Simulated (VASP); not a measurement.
Wanted: the native input for a VASP 6.6.1 run.

```yaml
Task: single point
Functional: PBEsol
Potentials_or_basis: VASP PAW PBE potentials, release 64 (Ag)
Cutoff: 500 eV
k_mesh: 18 × 18 × 18
Occupations: gaussian, width 0.1 eV
Spin: no spin polarisation
Dipole_correction: no
Further_INCAR_settings: ALGO = Normal; EDIFF = 1e-06; NBANDS = 12
```

The structure of Ag lies in POSCAR:

```
Ag
1.0
    0.0000000000      2.0377675090      2.0377675090
    2.0377675090      0.0000000000      2.0377675090
    2.0377675090      2.0377675090      0.0000000000
Ag
1
Direct
    0.0000000000      0.0000000000      0.0000000000
```

This cell differs from its parent crystal: strained.

One way to write it, as run:

INCAR

```
ALGO     = Normal         # electronic algorithm
EDIFF    = 1E-6           # SCF threshold, eV
ENCUT    = 500            # plane-wave cutoff, eV
GGA      = PS             # functional
GGA_COMPAT= False        
ISIF     = 2              # what is computed and relaxed
ISMEAR   = 0              # smearing method
LASPH    = True           # aspherical terms in the spheres
LCHARG   = False          # write CHGCAR
LREAL    = False          # projectors in reciprocal space
LWAVE    = False          # write WAVECAR
NBANDS   = 12             # bands
NELM     = 120            # most SCF steps
PREC     = Accurate       # precision mode
SIGMA    = 0.1            # smearing width, eV
```

KPOINTS

```
k-points
0
Gamma
  18 18 18
```

Potentials or basis: VASP PAW PBE potentials, release 64 (Ag).

Launch:

```sh
$ cat potpaw_PBE.64/Ag/POTCAR > POTCAR
$ mpirun -np 1 vasp_std > vasp.out
```

Results of the run:

```yaml
Pressure: -1.9 GPa
Band_gap_on_the_k_mesh: zero (an odd number of electrons rules out a gap without spin polarisation)
```

Caveat: the cell differs from its parent crystal (strained); the PAW data sets were made with another functional, which shifts forces and pressure a little.

It took 20 s on 1 thread of Intel(R) Xeon(R) Processor (Emerald Rapids), on a shared host, peak memory 0.16 GiB.
